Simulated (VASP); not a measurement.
# PbO2 in VASP: a series of runs

Runs on PbO2. Level: PBEsol. Tasks: single point.

Program: VASP 6.6.1. These are calculated values, not measurements. Logs are shortened: lines on timing, memory, paths and dates and some standing lists are left out, and cuts for length are marked.

## 1. The cell of the first run

The structure is orthorhombic, space group Imm2 (No. 44). Conventional cell: a = 3.821 Å, b = 3.821 Å, c = 5.404 Å, α = 90.00°, β = 90.00°, γ = 90.00°. Within 2.9 Å of Pb (site symmetry mm2) lie 8 O at 2.22 to 2.48 Å. O (site symmetry mm2) has 4 Pb at 2.34 Å and 6 O at 2.48 to 2.93 Å within 3.1 Å. Within 3.0 Å of O (site symmetry mm2) lie 4 Pb at 2.22 to 2.48 Å and 6 O at 2.48 to 2.93 Å.

## 2. Single point, PBEsol (one atom moved)

INCAR

```
  PREC = Accurate
  ENCUT = 520
  EDIFF = 1E-6
  ISMEAR = 0
  SIGMA = 0.1
  LREAL = F
  LASPH = T
  NELM = 100
  ALGO = Normal
  ISIF = 2
  LWAVE = F
  LCHARG = T
  GGA = PS
  LELF = T
  LVHAR = T
  NBANDS = 20
```

KPOINTS

```
Automatic mesh
0
Gamma
  12 12 12
```

POSCAR

```
PbO2
1.0
    0.0000000000      2.7019920000      2.7019920000
    2.7019920000      0.0000000000      2.7019920000
    2.7019920000      2.7019920000      0.0000000000
Pb O
1 2
Direct
    0.0000000000      0.0000000000      0.0000000000
    0.2500000000      0.2500000000      0.2500000000
    0.7083640514      0.7916359486      0.7916359486
```

Potentials or basis: VASP PAW PBE potentials, release 64 (Pb_d, O).

Started as:

```console
cat potpaw_PBE.64/Pb_d/POTCAR potpaw_PBE.64/O/POTCAR > POTCAR
mpirun -np 1 vasp_std > vasp.out
```

OUTCAR:

```text
PREC = Accurate
   ENCUT = 520
   EDIFF = 1E-6
   ISMEAR = 0
   LREAL = F
   LASPH = T
   NELM = 100
   ISIF = 2
   GGA = PS

 ion  position               nearest neighbor table
   1  0.000  0.000  0.000-   3 2.22   3 2.22   2 2.34   2 2.34   2 2.34   2 2.34   3 2.48   3 2.48

   2  0.250  0.250  0.250-   1 2.34   1 2.34   1 2.34   1 2.34
   3  0.708  0.792  0.792-   1 2.22   1 2.22   1 2.48   1 2.48

  LATTYP: Found a face centered cubic cell.
 ALAT       =     5.4039840000

  Lattice vectors:

 A1 = (   0.0000000000,   2.7019920000,   2.7019920000)
 A2 = (   2.7019920000,   0.0000000000,   2.7019920000)
 A3 = (   2.7019920000,   2.7019920000,   0.0000000000)

Analysis of symmetry for initial positions (statically):
=====================================================================
 Subroutine PRICEL returns:
 Original cell was already a primitive cell.

 Routine SETGRP: Setting up the symmetry group for a
 face centered cubic supercell.

 Subroutine GETGRP returns: Found  4 space group operations
 (whereof  4 operations were pure point group operations)
 out of a pool of 48 trial point group operations.

The static configuration has the point symmetry C_2v.

Analysis of symmetry for dynamics (positions and initial velocities):
=====================================================================
 Subroutine PRICEL returns:
 Original cell was already a primitive cell.

 Routine SETGRP: Setting up the symmetry group for a
 face centered cubic supercell.

 Subroutine GETGRP returns: Found  4 space group operations
 (whereof  4 operations were pure point group operations)
 out of a pool of 48 trial point group operations.

The dynamic configuration has the point symmetry C_2v.

 Subroutine INISYM returns: Found  4 space group operations
 (whereof  4 operations are pure point group operations),
 and found     1 'primitive' translations

----------------------------------------------------------------------------------------

                                     Primitive cell

  volume of cell :      39.4532

  direct lattice vectors                    reciprocal lattice vectors
     0.000000000  2.701992000  2.701992000    -0.185048660  0.185048660  0.185048660
     2.701992000  0.000000000  2.701992000     0.185048660 -0.185048660  0.185048660
     2.701992000  2.701992000  0.000000000     0.185048660  0.185048660 -0.185048660

  length of vectors
     3.821193732  3.821193732  3.821193732     0.320513682  0.320513682  0.320513682

  position of ions in fractional coordinates (direct lattice)
     0.000000000  0.000000000  0.000000000
     0.250000000  0.250000000  0.250000000
     0.708364051  0.791635949  0.791635949

  ion indices of the primitive-cell ions
   primitive index   ion index
                 1           1
                 2           2
                 3           3

----------------------------------------------------------------------------------------

 KPOINTS: Automatic mesh

Automatic generation of k-mesh.
 Grid dimensions read from file:
 generate k-points for:   12   12   12

 Generating k-lattice:

  Cartesian coordinates                     Fractional coordinates (reciprocal lattice)
    -0.015420722  0.015420722  0.015420722     0.083333333  0.000000000  0.000000000
     0.015420722 -0.015420722  0.015420722     0.000000000  0.083333333  0.000000000
     0.015420722  0.015420722 -0.015420722     0.000000000  0.000000000  0.083333333

  Length of vectors
     0.026709473  0.026709473  0.026709473

  Shift w.r.t. Gamma in fractional coordinates (k-lattice)
     0.000000000  0.000000000  0.000000000

 Subroutine IBZKPT returns following result:
 ===========================================

 Found    280 irreducible k-points:

 Following reciprocal coordinates:
            Coordinates               Weight
  0.000000  0.000000  0.000000      1.000000
  0.083333  0.000000  0.000000      4.000000
  0.000000  0.083333  0.000000      4.000000
  0.166667  0.000000  0.000000      4.000000
  0.000000  0.166667  0.000000      4.000000
  0.250000  0.000000  0.000000      4.000000
[... 16 lines left out ...]
  0.166667 -0.083333 -0.083333      4.000000
  0.333333  0.083333  0.000000      8.000000
 [... further k-points ...]
   k-points           NKPTS =    280   k-points in BZ     NKDIM =    280   number of bands    NBANDS=     20
   number of dos      NEDOS =    301   number of ions     NIONS =      3
   total plane-waves  NPLWV =  21952
   dimension x,y,z NGX =    28 NGY =   28 NGZ =   28
   dimension x,y,z NGXF=    56 NGYF=   56 NGZF=   56
   ions per type =               1   2
   NGX,Y,Z   is equivalent  to a cutoff of  12.18, 12.18, 12.18 a.u.
   NGXF,Y,Z  is equivalent  to a cutoff of  24.36, 24.36, 24.36 a.u.
 SYSTEM =  unknown system
   PREC   = accura    normal or accurate (medium, high low for compatibility)
   ISTART =      0    job   : 0-new  1-cont  2-samecut
   ICHARG =      2    charge: 1-file 2-atom 10-const
   ISPIN  =      1    spin polarized calculation?
   LNONCOLLINEAR =      F non collinear calculations
   LSORBIT =      F    spin-orbit coupling
   LASPH  =      T    aspherical Exc in radial PAW
   ENCUT  =  520.0 eV  38.22 Ry    6.18 a.u.   7.10  7.10  7.10*2*pi/ulx,y,z
   NELM   =    100;   NELMIN=  2; NELMDL= -5     # of ELM steps
   EDIFF  = 0.1E-05   stopping-criterion for ELM
   LREAL  =      F    real-space projection
   EDIFFG = 0.1E-04   stopping-criterion for IOM
   NSW    =      0    number of steps for IOM
   IBRION =     -1    ionic relax: 0-MD 1-quasi-New 2-CG
   NFREE  =      0    steps in history (QN), initial steepest desc. (CG)
   ISIF   =      2    stress and relaxation
   ISYM   =      2    0-nonsym 1-usesym 2-fastsym
   POTIM  = 0.5000    time-step for ionic-motion
   TEBEG  =    0.0;   TEEND  =   0.0 temperature during run
   PSTRESS=    0.0 pullay stress
   NELECT =      26.0000    total number of electrons
   NUPDOWN=      -1.0000    fix difference up-down
   EMIN   =  10.00;   EMAX   =-10.00  energy-range for DOS
   EFERMI =   0.00;   METHOD = LEGACY
   ISMEAR =     0;   SIGMA  =   0.10  broadening in eV -4-tet -1-fermi 0-gaus
   EFERMI_NEDOS =   21; number of points for ismear=-14 and -15
   IALGO  =     38    algorithm
   IMIX   =      4    mixing-type and parameters
     AMIX     =   0.40;   BMIX     =  1.00
     AMIX_MAG =   1.60;   BMIX_MAG =  1.00
  volume/ion in A,a.u.               =      13.15        88.75
  Fermi-wavevector in a.u.,A,eV,Ry     =   1.424640  2.692180 27.614384  2.029600
  Thomas-Fermi vector in A             =   2.545110
   LORBIT       =      0    0 simple, 1 ext, 2 COOP (PROOUT), +10 PAW based schemes
   GGA     = PS    functional components
   LHFCALC =     F    Hartree Fock is set to
   AEXX    =    0.0000 exact exchange contribution
   IVDW    =     0    specifies the selected vdW correction
   LEPSILON=     F    determine dielectric tensor
   LRPA    =     F    only Hartree local field effects (RPA)
 non-spin polarized calculation
 Gauss-broadening in eV      SIGMA  =   0.10
  energy-cutoff  :      520.00
  volume of cell :       39.45
 maximum number of plane-waves:      1074
   NGX = 15   NGY = 15   NGZ = 15

 number of electron      25.9999992 magnetization

 Free energy of the ion-electron system (eV)
  ---------------------------------------------------
  ext. energy  EPLUGINS =         0.00000000
  ---------------------------------------------------
  free energy    TOTEN  =       -16.60525506 eV

  energy without entropy =      -16.60222336  energy(sigma->0) =      -16.60373921

 E-fermi :   5.5204     XC(G=0): -11.4167

 val. band max:        5.5171328801   @ k =   0.1667  -0.3333   0.5000
 cond. band min:       5.5394518306   @ k =  -0.2500   0.5000   0.2500
 fundamental gap:      0.0223189505
 Fermi energy:         5.5204490036

 k-point     1 :       0.0000    0.0000    0.0000
  band No.  band energies     occupation
      1     -13.0889      2.00000
      2     -10.5399      2.00000
      3     -10.1915      2.00000
      4     -10.1259      2.00000
      5      -9.9180      2.00000
      6      -9.8973      2.00000
[... 12 lines left out ...]
     19      20.6975      0.00000
     20      20.8943      0.00000

 k-point     2 :       0.0833    0.0000    0.0000
  band No.  band energies     occupation
      1     -13.0245      2.00000
      2     -10.7665      2.00000
      3     -10.1581      2.00000
      4     -10.1174      2.00000
      5      -9.9161      2.00000
      6      -9.8986      2.00000
[... 12 lines left out ...]
     19      20.6437      0.00000
     20      20.8803      0.00000

 k-point     3 :       0.0000    0.0833    0.0000
  band No.  band energies     occupation
      1     -13.0408      2.00000
      2     -10.7017      2.00000
      3     -10.1828      2.00000
      4     -10.1112      2.00000
      5      -9.9162      2.00000
      6      -9.8978      2.00000
[... 12 lines left out ...]
     19      20.6846      0.00000
     20      20.7873      0.00000

 k-point     4 :       0.1667    0.0000    0.0000
  band No.  band energies     occupation
      1     -12.8427      2.00000
      2     -11.1377      2.00000
      3     -10.1204      2.00000
      4     -10.0963      2.00000
      5      -9.9124      2.00000
      6      -9.8995      2.00000
[... 12 lines left out ...]
     19      20.5359      0.00000
     20      20.8644      0.00000

 k-point     5 :       0.0000    0.1667    0.0000
  band No.  band energies     occupation
      1     -12.9121      2.00000
      2     -10.9786      2.00000
      3     -10.1604      2.00000
      4     -10.0836      2.00000
      5      -9.9148      2.00000
      6      -9.8975      2.00000
[... 12 lines left out ...]
     19      20.5398      0.00000
     20      20.6928      0.00000
[... 353 lines left out ...]
      6      -9.8817      2.00000
[... 12 lines left out ...]
     19      20.6649      0.00000
     20      20.8071      0.00000

 k-point    22 :       0.0833    0.0000    0.2500
  band No.  band energies     occupation
      1     -12.7556      2.00000
      2     -11.2290      2.00000
      3     -10.1196      2.00000
      4     -10.0112      2.00000
      5      -9.9149      2.00000
      6      -9.8913      2.00000
[... 12 lines left out ...]
     19      20.5660      0.00000
     20      21.1568      0.00000

 k-point    23 :       0.1667   -0.0833   -0.0833
  band No.  band energies     occupation
      1     -12.6570      2.00000
      2     -11.4004      2.00000
      3     -10.0663      2.00000
      4     -10.0650      2.00000
      5      -9.9184      2.00000
      6      -9.8814      2.00000
[... 12 lines left out ...]
     19      20.9744      0.00000
     20      20.9958      0.00000

 k-point    24 :       0.3333    0.0833    0.0000
  band No.  band energies     occupation
      1     -12.3668      2.00000
      2     -11.6362      2.00000
      3     -10.0822      2.00000
      4     -10.0384      2.00000
      5      -9.9027      2.00000
      6      -9.8683      2.00000
[... 12 lines left out ...]
     19      20.3841      0.00000
     20      21.6189      0.00000

 [... further k-points ...]

------------------------ aborting loop because EDIFF is reached ----------------------------------------

  FORCE on cell =-STRESS in cart. coord.  units (eV):
  Direction    XX          YY          ZZ          XY          YZ          ZX
  --------------------------------------------------------------------------------------
  -------------------------------------------------------------------------------------
  Total       -0.3586026     -1.1493651     -1.1493651      0.0000000      0.4088125      0.0000000
  in kB      -14.5626970    -46.6752243    -46.6752243      0.0000000     16.6017023      0.0000000
  external PRESSURE =     -35.9710485 kB  Pullay stress =       0.0000000 kB

 VOLUME and BASIS-vectors are now :
 -----------------------------------------------------------------------------
  energy-cutoff  :      520.00
  volume of cell :       39.45
      direct lattice vectors                 reciprocal lattice vectors
     0.000000000  2.701992000  2.701992000    -0.185048660  0.185048660  0.185048660
     2.701992000  0.000000000  2.701992000     0.185048660 -0.185048660  0.185048660
     2.701992000  2.701992000  0.000000000     0.185048660  0.185048660 -0.185048660

 POSITION                                       TOTAL-FORCE (eV/Angst)
 -----------------------------------------------------------------------------------
      0.00000      0.00000      0.00000         0.643939      0.000000      0.000000
      1.35100      1.35100      1.35100         0.852292      0.000000      0.000000
      4.27799      4.05299      4.05299        -1.496231     -0.000000     -0.000000
 -----------------------------------------------------------------------------------
    total drift:                               -0.000033      0.000001      0.000001

  FREE ENERGIE OF THE ION-ELECTRON SYSTEM (eV)
  ---------------------------------------------------
  free  energy   TOTEN  =       -16.6052550598 eV

  energy  without entropy=      -16.6022233648  energy(sigma->0) =      -16.60373921
```

It took 84 s on 1 thread of Intel Xeon 6975P-C (Granite Rapids), shared host; peak memory 0.31 GiB.

What came out:

```yaml
Free_energy: -16.6053 eV
Pressure: -3.6 GPa
Largest_force: 1.496 eV/Å
Band_gap_on_the_k_mesh: zero (bands 13 and 14 overlap by 1.01 eV)
```

Forces on the atoms (eV/Å):
```
Pb   0.644  0.000  0.000
O    0.852  0.000  0.000
O   -1.496  0.000  0.000
```

Caveat: the cell differs from its parent crystal (one atom moved); the cell stands under tension; the PAW data sets were made with another functional, which shifts forces and pressure a little; spin-orbit coupling is left out, which moves the levels of the heavy elements.

## 3. Single point, PBEsol (one atom moved)

INCAR

```
SYSTEM = PbO2
  PREC = Accurate
  ENCUT = 520
  EDIFF = 1E-7
  ISMEAR = 0
  SIGMA = 0.1
  LREAL = .False.
  LASPH = .True.
  NELM = 80
  ALGO = Normal
  ISIF = 2
  LWAVE = .False.
  LCHARG = .False.
  GGA = PS
  NBANDS = 20
```

KPOINTS

```
regular mesh
0
Gamma
  12 12 12
  0 0 0
```

POSCAR: that of step 2 with these lines changed.

```diff
@@ -10,2 +10,2 @@
     0.2500000000      0.2500000000      0.2500000000
-    0.7083640514      0.7916359486      0.7916359486
+    0.7717450681      0.7830922519      0.7202941385
```

Potentials or basis: VASP PAW PBE potentials, release 64 (Pb_d, O).

Started as:

```console
cat potpaw_PBE.64/Pb_d/POTCAR potpaw_PBE.64/O/POTCAR > POTCAR
mpirun -np 1 vasp_std > vasp.out
```

Wall time 4.2 min (1 thread of Intel Xeon 6975P-C (Granite Rapids), shared host); peak memory 0.65 GiB.

It converged, with:

```
Free energy            : -16.6978 eV
Pressure               : -4.7 GPa
Largest force          : 0.960 eV/Å
Band gap on the k mesh : zero (bands 13 and 14 overlap by 1.04 eV)
```

Forces in eV/Å, atoms in the order of the input:
```
Pb  -0.020 -0.050  0.428
O    0.026 -0.068  0.525
O   -0.006  0.118 -0.953
```

Stress tensor (GPa, compression positive):
```
-5.24  0.85 -0.11
 0.85 -5.21  0.01
-0.11  0.01 -3.78
```

Levels at points of the mesh, in eV from the Fermi level:
| k point | band 10 | band 11 | band 12 | band 13 | band 14 | band 15 | band 16 | band 17 |
| --- | --- | --- | --- | --- | --- | --- | --- | --- |
| (0.00, 0.00, 0.00) | -2.03 | -2.00 | -1.49 | -1.15 | -1.02 | 6.58 | 6.82 | 7.23 |
| (0.50, 0.00, 0.00) | -3.13 | -2.41 | -1.67 | -1.33 | 2.36 | 6.94 | 8.89 | 10.00 |
| (0.00, 0.50, 0.00) | -3.05 | -2.45 | -1.68 | -1.40 | 2.27 | 6.96 | 8.99 | 9.92 |
| (0.00, 0.00, 0.50) | -3.16 | -2.59 | -1.49 | -1.16 | 2.78 | 6.94 | 8.90 | 9.79 |
| (0.50, 0.50, 0.50) | -3.18 | -2.55 | -1.51 | -1.16 | 2.74 | 6.93 | 8.87 | 9.84 |
| (0.50, 0.50, 0.00) | -4.42 | -0.21 | -0.17 | -0.13 | 1.55 | 6.05 | 9.12 | 10.43 |
| (0.00, 0.50, 0.50) | -4.49 | -0.33 | -0.19 | -0.12 | 1.72 | 5.97 | 9.19 | 10.69 |
| (0.50, 0.00, 0.50) | -4.49 | -0.33 | -0.19 | -0.12 | 1.71 | 5.98 | 9.19 | 10.68 |

Caveat: the cell differs from its parent crystal (one atom moved); the cell stands under tension; the PAW data sets were made with another functional, which shifts forces and pressure a little; spin-orbit coupling is left out, which moves the levels of the heavy elements.

The gap in the log of VASP goes by the Fermi energy; the results here count the filled bands.